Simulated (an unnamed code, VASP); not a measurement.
# RbCl in VASP and in the unnamed code

```xyz
2
Lattice="-0.0220 3.2838 3.2838 3.2838 -0.0220 3.2838 3.2838 3.2838 -0.0220" Properties=species:S:1:pos:R:3 pbc="T T T"
Rb    0.0000    0.0000    0.0000
Cl    3.2728    3.2728    3.2728
```

Change from the starting cell: shear_111 strain -1.0%.

Alike in both runs: task single point; functional r2SCAN; k mesh 6 × 6 × 6; no spin polarisation.

|  | VASP | unnamed code |
| --- | --- | --- |
| version | VASP 6.6.1 | unnamed code |
| potentials or method | VASP PAW PBE potentials, release 64 (Rb_sv, Cl) | plane waves, PAW |
| plane-wave cutoff (eV) | 550 | 500 |
| occupations | gaussian, width 0.01 eV | fixed |
| valence electrons in the cell | 16 | 16 |

```csv
,VASP,unnamed code,unnamed code less VASP
gap on the k mesh at the Fermi level (eV),5.58,5.58,0.000
pressure (GPa),0.2,0.2,-0.01
```

VASP's potentials were made for PBE, not for r2SCAN.

Cost of the runs:

- unnamed code: 2.8 s of wall time on 2 threads of an AMD EPYC 7R13 (Zen 3), started by `dft run input.yaml --threads 2 --pin off --max-ram 2211MiB --backend cpu --events-out ev --progress --plain --runs-dir out`.

Each run was timed once on a host shared with other jobs, which can slow it. A time includes anything else that the run computed. The unnamed code was a development build.
